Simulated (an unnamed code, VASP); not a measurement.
One calculation of Yb3SnC, two programs

Contents of INCAR:

```
PREC = Accurate
ENCUT = 800
EDIFF = 1E-6
ISMEAR = -1
SIGMA = 0.05
LREAL = F
LASPH = T
NELM = 300
ALGO = All
ISIF = 2
LWAVE = F
LCHARG = T
GGA = CA
LVHAR = T
NBANDS = 53
GGA_COMPAT = F
LMAXMIX = 6
ISEARCH = 1
KPAR = 4
```

Contents of KPOINTS:

```
Automatic mesh
0
Gamma
  3 3 3
```

File POSCAR:

```
Yb3SnC
1.0
    5.9148500000      0.0000000000      0.0000000000
    0.0000000000      5.9148500000      0.0000000000
    0.0000000000      0.0000000000      5.9148500000
Yb Sn C
3 1 1
Direct
    0.9966000000      0.4922700000      0.5012700000
    0.4977600000      0.9911300000      0.5136300000
    0.5173500000      0.4884600000      0.0037300000
    0.4992000000      0.4721000000      0.4926200000
    0.9959200000      0.0450549441      0.9881800000
```

Input for the unnamed code:

```yaml
crystal:
  lattice:
    - [5.91485, 0.0, 0.0]
    - [0.0, 5.91485, 0.0]
    - [0.0, 0.0, 5.91485]
  atoms:
    - { symbol: Yb, position: [0.9966, 0.49227, 0.50127] }
    - { symbol: Yb, position: [0.49776, 0.99113, 0.51363] }
    - { symbol: Yb, position: [0.51735, 0.48846, 0.00373] }
    - { symbol: Sn, position: [0.4992, 0.4721, 0.49262] }
    - { symbol: C, position: [0.99592, 0.04505494408142218, 0.98818] }
basis:
  ecutwfc: 540.0
  xc_grid: 2
kpoints:
  mp_grid:
    grid: [3, 3, 3]
hamiltonian:
  xc: lda
scf:
  convergence:
    dr2_threshold: 1.0e-09
  occupations:
    method: fermi_dirac
    width: 0.05
output:
  forces: true
  stress: true
```

Alike in both runs: task single point; functional LDA; k mesh 3 × 3 × 3; occupations fermi-dirac, width 0.05 eV; no spin polarisation.

```csv
,VASP,unnamed code
version,VASP 6.6.1,unnamed code
potentials or method,"VASP PAW PBE potentials, release 64 (Yb, Sn_d, C), cutoff 800 eV","plane waves, PAW"
valence electrons in the cell,90,90
```

|  | VASP | unnamed code | unnamed code less VASP |
| --- | --- | --- | --- |
| pressure (GPa) | -3.5 | -3.4 | +0.11 |
| traceless stress, the component that is largest in VASP (GPa) | 0.21 | 0.21 | -0.001 |
| rms of the force components (eV/Å) | 0.354 | 0.351 | -0.0032 |

VASP's potentials were made for PBE, not for LDA. LDA's correlation is that of Perdew and Zunger in VASP and of Perdew and Wang (1992) in the unnamed code. Atom by atom the forces differ by 0.003 eV/Å (rms over components). The unnamed code's warnings: stress scf threshold loose.

Spin-orbit coupling is off throughout.
